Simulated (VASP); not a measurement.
HfIn4SiO6:

```
CELL_PARAMETERS angstrom
2.71585 -4.70357 0.00833
2.71585 4.70357 0.00833
-1.87915 0.00000 7.40127
ATOMIC_POSITIONS crystal
Hf 0.78835 0.21165 0.00000
In 0.62175 0.37825 0.50000
In 0.45502 0.54498 0.00000
In 0.28407 0.71593 0.50000
In 0.95814 0.04186 0.50000
Si 0.12168 0.87832 0.00000
O 0.06219 0.11415 0.86666
O 0.88585 0.93781 0.13334
O 0.79490 0.53784 0.86663
O 0.46216 0.20510 0.13337
O 0.15352 0.62879 0.13333
O 0.37121 0.84648 0.86667
```

Base run:

- Program: VASP 6.6.1
- Functional: BLYP
- Potentials or basis: VASP PAW PBE potentials, release 64 (Hf_pv, In_d, Si, O)
- Cutoff: 520 eV
- k mesh: 6 × 6 × 4
- Occupations: fermi-dirac, width 0.05 eV
- Spin: no spin polarisation

Its results: band gap on the k mesh zero (bands 51 and 52 overlap by 1.68 eV); pressure 4.1 GPa; largest force 0.132 eV/Å.

Problem. The run is repeated on the same cell with these changes: functional from BLYP to PBE; further incar settings from ALGO = Normal; EDIFF = 1e-07; NBANDS = 63 to ALGO = Normal; EDIFF = 1e-08; NBANDS = 63. What comes out?

Solution. Band gap on the k mesh zero (bands 51 and 52 overlap by 1.83 eV); pressure -0.4 GPa; largest force 0.132 eV/Å.

Caveats: spin-orbit coupling is left out, which moves the levels of the heavy elements; the cell stands under pressure (at least some runs); the PAW data sets were made with another functional, which shifts forces and pressure a little (at least some runs).

Cost: of two timed runs behind this (inputs of 12 atoms), the shorter took 9.2 min of wall time and the longer 16 min, on one MPI rank of virtual AMD Turin. Among them: BLYP single point, 9.2 min. Launch command: `mpirun -np 1 vasp_std > vasp.out`. The hosts were shared, so the times are rough.
